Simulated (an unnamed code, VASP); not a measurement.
Two plane-wave programs on Be

```
CELL_PARAMETERS angstrom
3.61053 0.00000 0.00000
-1.80526 3.12681 0.00000
0.00000 0.00000 2.20475
ATOMIC_POSITIONS crystal
Be 0.00000 0.00000 0.00000
Be 0.33333 0.66667 0.50000
Be 0.66667 0.33333 0.50000
```

Alike in both runs: task single point; functional LDA; k mesh 12 × 12 × 16; occupations fermi-dirac, width 0.1 eV; no spin polarisation.

|  | VASP | unnamed code |
| --- | --- | --- |
| version | VASP 6.6.1 | unnamed code |
| potentials or method | VASP PAW LDA potentials, release 64 (Be), cutoff 520 eV | plane waves (420 eV) with PAW, scalar-relativistic |
| valence electrons in the cell | 6 | 6 |

VASP gave:

```
pressure (GPa)                                                : -8.0
traceless stress, the component that is largest in VASP (GPa) : 1.89
```

Task: Which values does the unnamed code return?

Result: Pressure (GPa): -8.4; traceless stress, the component that is largest in VASP (GPa): 1.89.

LDA's correlation is that of Perdew and Zunger in VASP and of Perdew and Wang (1992) in the unnamed code.

Run times:

- unnamed code: 1.4 s of wall time on 2 threads of an Intel Xeon Platinum 8259CL (Skylake/Cascade Lake).

Each run was timed once on a shared host, so it is rough. A time includes anything else that the run computed. The unnamed code was a development build.
